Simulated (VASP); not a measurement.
A run of VASP 6.6.1 is set up as follows.

The input INCAR:

```
ALGO     = Normal         # electronic algorithm
EDIFF    = 1E-6           # SCF threshold, eV
ENCUT    = 600            # plane-wave cutoff, eV
GGA      = PE             # functional
GGA_COMPAT= False        
ISIF     = 2              # what is computed and relaxed
ISMEAR   = 0              # smearing method
LASPH    = True           # aspherical terms in the spheres
LCHARG   = False          # write CHGCAR
LREAL    = False          # projectors in reciprocal space
LWAVE    = False          # write WAVECAR
NBANDS   = 11             # bands
NELM     = 120            # most SCF steps
PREC     = Accurate       # precision mode
SIGMA    = 0.01           # smearing width, eV
```

The input KPOINTS:

```
k-points
0
Gamma
  5 5 5
```

File POSCAR:

```
MgSe
1.0
    0.0000000000      3.0079973225      3.0079973225
    3.0079973225      0.0000000000      3.0079973225
    3.0079973225      3.0079973225      0.0000000000
Mg Se
1 1
Direct
    0.0000000000      0.0000000000      0.0000000000
    0.2500000000      0.2500000000      0.2500000000
```

Potentials or basis: VASP PAW PBE potentials, release 64 (Mg, Se).

Run with:

```sh
$ cat potpaw_PBE.64/Mg/POTCAR potpaw_PBE.64/Se/POTCAR > POTCAR
$ mpirun -np 1 vasp_std > vasp.out
```

What does it give for the band gap on the k mesh?

2.49 eV, direct.

What does it give for the pressure?

-0.5 GPa.

The PBE single point behind this (2 atoms in its input) took 11 s on one MPI rank of Intel Xeon Platinum 8488C (Sapphire Rapids). The host was shared, so the time is rough.
